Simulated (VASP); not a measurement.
# MgO (Fm-3m) in VASP: further runs, part 2 of 2

VASP 6.6.1. Earlier steps stand in the parts before.

## 3. Relaxation of cell and atoms, PBE+D3(BJ)

Contents of INCAR:

```
SYSTEM = MgO
  PREC = Accurate
  ENCUT = 600
  EDIFF = 1E-7
  ISMEAR = 0
  SIGMA = 0.02
  LREAL = .FALSE.
  LASPH = .TRUE.
  NELM = 120
  ALGO = Normal
  ISIF = 3
  LWAVE = .FALSE.
  LCHARG = .FALSE.
  GGA = PE
  IVDW = 12
  IBRION = 2
  NSW = 100
  EDIFFG = -0.002
  GGA_COMPAT = .FALSE.
  NELMIN = 4
```

Contents of KPOINTS:

```
Automatic mesh
0
G
  10 10 10
  0 0 0
```

Contents of POSCAR:

```
MgO
1.0
    0.0000000000      2.1085000000      2.1085000000
    2.1085000000      0.0000000000      2.1085000000
    2.1085000000      2.1085000000      0.0000000000
Mg O
1 1
Direct
    0.0000000000      0.0000000000      0.0000000000
    0.5000000000      0.5000000000      0.5000000000
```

Potentials or basis: VASP PAW PBE potentials, release 64 (Mg, O).

Started as:

```
cat potpaw_PBE.64/Mg/POTCAR potpaw_PBE.64/O/POTCAR > POTCAR
mpirun -np 1 vasp_std > vasp.out
```

OUTCAR:

```text
SYSTEM = MgO
   PREC = Accurate
   ENCUT = 600
   EDIFF = 1E-7
   ISMEAR = 0
   LREAL = .FALSE.
   LASPH = .TRUE.
   NELM = 120
   ISIF = 3
   GGA = PE
   IVDW = 12
   IBRION = 2
   NSW = 100
   EDIFFG = -0.002
   NELMIN = 4
 IVDW          = 12

 ion  position               nearest neighbor table
   1  0.000  0.000  0.000-   2 2.11   2 2.11   2 2.11   2 2.11   2 2.11   2 2.11
   2  0.500  0.500  0.500-   1 2.11   1 2.11   1 2.11   1 2.11   1 2.11   1 2.11

  LATTYP: Found a face centered cubic cell.
 ALAT       =     4.2170000000

  Lattice vectors:

 A1 = (   0.0000000000,   2.1085000000,   2.1085000000)
 A2 = (   2.1085000000,   0.0000000000,   2.1085000000)
 A3 = (   2.1085000000,   2.1085000000,   0.0000000000)

Analysis of symmetry for initial positions (statically):
=====================================================================
 Subroutine PRICEL returns:
 Original cell was already a primitive cell.

[... 253 lines left out ...]
  ---------------------------------------------------
  ext. energy  EPLUGINS =         0.00000000
  ---------------------------------------------------
  free energy    TOTEN  =       -11.90431685 eV

  energy without entropy =      -11.90431685  energy(sigma->0) =      -11.90431685

 E-fermi :   3.3726     XC(G=0): -11.1223

 val. band max:        3.2547658829   @ k =   0.0000   0.0000   0.0000
 cond. band min:       8.0736827148   @ k =   0.0000   0.0000   0.0000
 fundamental gap:      4.8189168319
 Fermi energy:         3.3726177451

 k-point     1 :       0.0000    0.0000    0.0000
  band No.  band energies     occupation
      1     -14.0555      2.00000
      2       3.2548      2.00000
      3       3.2548      2.00000
      4       3.2548      2.00000
      5       8.0737      0.00000
      6      19.1100      0.00000
      7      19.1100      0.00000
      8      19.1100      0.00000
[... 243 lines left out ...]
 k-point    24 :       0.4000    0.3000    0.0000
  band No.  band energies     occupation
      1     -12.7970      2.00000
      2      -0.3504      2.00000
      3       1.9386      2.00000
      4       2.1596      2.00000
      5      12.9166      0.00000
      6      13.4711      0.00000
      7      16.9581      0.00000
      8      21.5572      0.00000

 [... further k-points ...]

------------------------ aborting loop because EDIFF is reached ----------------------------------------

 Edisp (eV)   -0.59185

 E8    (eV) :    -0.2318
[... 25 lines left out ...]
  FREE ENERGIE OF THE ION-ELECTRON SYSTEM (eV)
  ---------------------------------------------------
  free  energy   TOTEN  =       -12.4961699234 eV

  energy  without entropy=      -12.4961699234  energy(sigma->0) =      -12.49616992

 reached required accuracy - stopping structural energy minimisation
```

OSZICAR:

```text
N       E                     dE             d eps       ncg     rms          rms(c)
DAV:   1     0.193770657581E+02    0.19377E+02   -0.52263E+03   840   0.101E+03
DAV:   2    -0.129691562238E+02   -0.32346E+02   -0.31181E+02   936   0.158E+02
DAV:   3    -0.134675890847E+02   -0.49843E+00   -0.49843E+00   976   0.221E+01
[... 21 lines left out ...]
DAV:   2    -0.119043296952E+02    0.10014E-02   -0.70477E-03   768   0.625E-01    0.234E-02
DAV:   3    -0.119043225212E+02    0.71741E-05   -0.52053E-05   832   0.930E-02    0.145E-02
DAV:   4    -0.119043172128E+02    0.53084E-05   -0.53114E-06   800   0.258E-02    0.308E-03
DAV:   5    -0.119043169080E+02    0.30480E-06   -0.57086E-07   784   0.591E-03    0.747E-04
DAV:   6    -0.119043168478E+02    0.60189E-07   -0.58851E-09   408   0.844E-04
   3 F= -.12496170E+02 E0= -.12496170E+02  d E =-.152155E-02
```

CONTCAR:

```text
MgO
   1.00000000000000
     0.0000000000000000    2.0995189099307328    2.0995189099307328
     2.0995189099307328    0.0000000000000000    2.0995189099307328
     2.0995189099307328    2.0995189099307328    0.0000000000000000
  Mg              O
     1     1
Direct
     0.0000000000000000    0.0000000000000000    0.0000000000000000
     0.5000000000000000    0.5000000000000000    0.5000000000000000

  0.00000000E+00  0.00000000E+00  0.00000000E+00
  0.00000000E+00  0.00000000E+00  0.00000000E+00
```

Run time: 19 s. Hardware: 1 thread of Intel Xeon 8481C, shared host; peak memory 0.16 GiB.

Results:

```
Free energy                           : -12.4962 eV
Relaxed volume                        : 9.25 Å³/atom
Relaxed cell                          : a = 2.969 Å, b = 2.969 Å, c = 2.969 Å, α = 60.00°, β = 60.00°, γ = 60.00°
Space group after relaxing (to 0.1 Å) : Fm-3m (No. 225)
Energy gained by relaxing             : 0.8 meV/atom
Ionic steps                           : 3
Pressure after relaxing               : 0.0 GPa
Band gap on the k mesh                : 4.82 eV
Dispersion energy per atom            : -0.296 eV
```

The path:
```csv
step,energy change (eV),largest force (eV/Å),pressure (GPa),volume (Å³)
1,0.0000,0.0000,-2.02,18.75
2,-0.0013,0.0000,0.72,18.43
3,-0.0015,0.0000,0.01,18.51
```

Final structure:
```xyz
2
Lattice="0.0000 2.0995 2.0995 2.0995 0.0000 2.0995 2.0995 2.0995 0.0000" Properties=species:S:1:pos:R:3 pbc="T T T"
Mg    0.0000    0.0000    0.0000
O     2.0995    2.0995    2.0995
```

Levels at points of the mesh, in eV from the valence-band top:
```csv
k point,band 2,band 3,band 4,band 5,band 6,band 7
"(0.00, 0.00, 0.00)",0.00,0.00,0.00,4.82,15.86,15.86
"(0.50, 0.00, 0.00)",-4.66,-0.66,-0.66,7.96,12.71,16.41
"(0.50, 0.50, 0.00)",-4.12,-1.36,-1.36,9.13,10.07,13.20
```

## 4. Single point, PBE+D3(BJ)

This run uses another cell than the first one, of 9.31 Å³/atom.

Contents of INCAR:

```
SYSTEM = MgO
ALGO     = Normal         ! electronic algorithm
EDIFF    = 1E-6           ! SCF threshold, eV
ENCUT    = 600            ! plane-wave cutoff, eV
GGA      = PE             ! functional
GGA_COMPAT= .FALSE.      
ISIF     = 2              ! what is computed and relaxed
ISMEAR   = 0              ! smearing method
IVDW     = 12             ! dispersion correction
LASPH    = .TRUE.         ! aspherical terms in the spheres
LCHARG   = .FALSE.        ! write CHGCAR
LREAL    = .FALSE.        ! projectors in reciprocal space
LWAVE    = .FALSE.        ! write WAVECAR
NBANDS   = 11             ! bands
NELM     = 120            ! most SCF steps
PREC     = Accurate       ! precision mode
SIGMA    = 0.02           ! smearing width, eV
```

Contents of KPOINTS:

```
k-points
0
G
  10 10 10
  0 0 0
```

Contents of POSCAR:

```
MgO
1.0
    0.0000000000      2.1038300537      2.1038300537
    2.1038300537      0.0000000000      2.1038300537
    2.1038300537      2.1038300537      0.0000000000
Mg O
1 1
Direct
    0.0000000000      0.0000000000      0.0000000000
    0.5000000000      0.5000000000      0.5000000000
```

Started as:

```
cat potpaw_PBE.64/Mg/POTCAR potpaw_PBE.64/O/POTCAR > POTCAR
mpirun -np 1 vasp_std > vasp.out
```

It took 17 s on 1 thread of Intel Xeon 8481C, shared host; peak memory 0.16 GiB.

The run converged. Its results:

| Item | Value |
| --- | --- |
| Free energy | -12.4954 eV |
| Pressure | -1.0 GPa |
| Band gap on the k mesh | 4.76 eV |
| Dispersion energy per atom | -0.294 eV |

Levels at points of the mesh, in eV from the valence-band top:
```csv
k point,band 1,band 2,band 3,band 4,band 5,band 6,band 7,band 8,band 9
"(0.00, 0.00, 0.00)",-17.28,0.00,0.00,0.00,4.76,15.82,15.82,15.82,19.74
"(0.50, 0.00, 0.00)",-15.99,-4.63,-0.66,-0.66,7.92,12.64,16.35,16.35,20.94
"(0.50, 0.50, 0.00)",-15.73,-4.10,-1.35,-1.35,9.13,10.01,13.13,19.02,19.02
```

## 5. Overview

| task | cell | k mesh | smearing | gap on the mesh (eV) | pressure (GPa) |
| --- | --- | --- | --- | --- | --- |
| single point | a = 2.982 Å, angles 60.0°, 2 atoms | 8 × 8 × 8 | gaussian 0.1 eV | 4.69 | -2.0 |
| relaxation of cell and atoms | relaxed from a = 2.982 Å, angles 60.0°, 2 atoms | 10 × 10 × 10 | gaussian 0.02 eV | 4.82 | 0.0 |
| single point | a = 2.975 Å, angles 60.0°, 2 atoms | 10 × 10 × 10 | gaussian 0.02 eV | 4.76 | -1.0 |

Alike in all rows: level PBE+D3(BJ); potentials or basis VASP PAW PBE potentials, release 64 (Mg, O); no spin polarisation; cutoff (eV) 600.

Absolute energies hang on the potentials; compare differences alone.

## 6. Against experiment

Step 4. A measured gap of MgO is 7.83 eV (quoted in “Electronic structure of alkaline earth and post-transition metal oxides”, 2009, arxiv:0908.1581); the calculated 4.76 eV misses it by -3.07 eV. The value is that of PBE+D3(BJ), without temperature or zero-point motion. Semilocal functionals fall short of measured gaps as a rule.
